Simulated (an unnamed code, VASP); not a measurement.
**RbP6: VASP beside the unnamed code**

The input INCAR:

```
SYSTEM = RbP6
PREC     = Accurate       ! precision mode
ENCUT    = 600            ! plane-wave cutoff, eV
EDIFF    = 1E-6           ! SCF threshold, eV
ISMEAR   = 0              ! smearing method
SIGMA    = 0.1            ! smearing width, eV
LREAL    = .False.        ! projectors in reciprocal space
LASPH    = .True.         ! aspherical terms in the spheres
NELM     = 100            ! most SCF steps
ALGO     = Normal         ! electronic algorithm
ISIF     = 3              ! what is computed and relaxed
LWAVE    = .False.        ! write WAVECAR
LCHARG   = .False.        ! write CHGCAR
GGA      = PE             ! functional
IBRION   = 2              ! ionic algorithm
NSW      = 90             ! ionic steps
EDIFFG   = -0.04          ! ionic threshold
```

The input KPOINTS:

```
regular mesh
0
Gamma
  4 4 4
  0 0 0
```

The input POSCAR:

```
RbP6
1.0
    0.0000000000      4.4023920500      4.4023920500
    4.4023920500      0.0000000000      4.4023920500
    4.4023920500      4.4023920500      0.0000000000
Rb P
1 6
Direct
    0.0000000000      0.0000000000      0.0000000000
    0.5000000000      0.5000000000      0.0000000000
    0.5000000000      0.0000000000      0.5000000000
    0.0000000000      0.0000000000      0.5000000000
    0.0000000000      0.5000000000      0.0000000000
    0.0000000000      0.5000000000      0.5000000000
    0.5000000000      0.0000000000      0.0000000000
```

Input for the unnamed code:

```yaml
crystal:
  lattice:
    - [0.0, 4.40239205, 4.40239205]
    - [4.40239205, 0.0, 4.40239205]
    - [4.40239205, 4.40239205, 0.0]
  atoms:
    - { symbol: Rb, position: [0.0, 0.0, 0.0] }
    - { symbol: P, position: [0.5, 0.5, 0.0] }
    - { symbol: P, position: [0.5, 0.0, 0.5] }
    - { symbol: P, position: [0.0, 0.0, 0.5] }
    - { symbol: P, position: [0.0, 0.5, 0.0] }
    - { symbol: P, position: [0.0, 0.5, 0.5] }
    - { symbol: P, position: [0.5, 0.0, 0.0] }
basis:
  ecutwfc: 420
kpoints:
  mp_grid: { grid: [4, 4, 4] }
hamiltonian:
  xc: pbe
scf:
  occupations: { method: gaussian, width: 0.1 }
  lower_state_search: "off"
output:
  forces: true
  stress: true
  eigenvalues: true
relax:
  adjacent_minimum: "off"
  f_tol: 0.04
  max_steps: 70
  cell: { stress_tol: 0.4 }
```

Change from the starting cell: species swapped into the Zn6Mo type (Fm-3m, No. 225).

Alike in both runs: task relaxation of cell and atoms; functional PBE; k mesh 4 × 4 × 4; occupations gaussian, width 0.1 eV; no spin polarisation.

|  | VASP | unnamed code |
| --- | --- | --- |
| version | VASP 6.6.1 | unnamed code |
| potentials or method | VASP PAW PBE potentials, release 64 (Rb_sv, P), cutoff 600 eV | scalar-relativistic, plane waves, PAW |
| valence electrons in the cell | 39 | 39 |

```csv
,VASP,unnamed code,unnamed code less VASP
"gap on the k mesh at the Fermi level, each at its own relaxed structure (eV)",none,none,-
relaxed volume (Å³/atom),19.47,19.43,-0.038
relaxed length of the cell vector where the two differ most in proportion (Å),5.776,5.772,-0.0037
```

A gap of «none» marks a metal or a gap that the smearing closes.

Noted on VASP's run: the volume moved by over 15 %.

How long it took:

|  | VASP | unnamed code |
| --- | --- | --- |
| wall time | not given | 11 s |
| run on | 1 core | 1 thread |
| processor | Intel Xeon Platinum 8259CL (Skylake/Cascade Lake) | Arm Neoverse V2 |
| launch command | `mpirun -np 1 vasp_std > vasp.out` | `dft run input.yaml --threads 1 --pin off --max-ram 2048MiB --backend cpu --events-out ev --progress --plain --runs-dir out` |

Each run was timed once on a shared host, so it is rough. The unnamed code's time covers its whole relaxation, of 5 steps. The unnamed code was a development build.
